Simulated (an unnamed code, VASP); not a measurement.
# InAs in VASP and in the unnamed code

```
CELL_PARAMETERS angstrom
-0.03275 3.04137 3.04137
3.04137 -0.03275 3.04137
3.04137 3.04137 -0.03275
ATOMIC_POSITIONS crystal
In 0.99912 0.99912 0.99912
As 0.25088 0.25088 0.25088
```

Change from the starting cell: strained cell.

Alike in both runs: functional PBEsol; k mesh 12 × 12 × 12; occupations gaussian, width 0.1 eV; no spin polarisation.

The unnamed code relaxed the structure, and its values are those at the end. VASP's run is a single point on that final structure, the one shown.

|  | VASP | unnamed code |
| --- | --- | --- |
| version | VASP 6.6.1 | unnamed code |
| potentials or method | VASP PAW PBE potentials, release 64 (In_d, As), cutoff 500 eV | scalar-relativistic, plane waves, PAW |
| valence electrons in the cell | 18 | 28 |

|  | VASP | unnamed code | unnamed code less VASP |
| --- | --- | --- | --- |
| gap on the k mesh at the Fermi level (eV) | none | none | - |
| pressure (GPa) | -0.7 | -0.8 | -0.08 |

VASP's potentials were made for PBE, not for PBEsol. A gap of «none» marks a metal or a gap that the smearing closes. VASP's potentials hold 18 valence electrons a cell and the unnamed code's 28, so a difference there can come from the potentials and not from the codes. The unnamed code's warnings: stress scf threshold loose.

Run times:

- unnamed code: 12 s of wall time on 2 threads of an Intel Xeon at 2.3 GHz, started by `dft run input.yaml --threads 2 --pin off --max-ram 6144MiB --backend cpu --events-out ev --progress --plain --runs-dir out`.

Each run was timed once on a shared host, so it is rough. The unnamed code's time covers its whole relaxation, of 2 steps. The unnamed code was a development build.
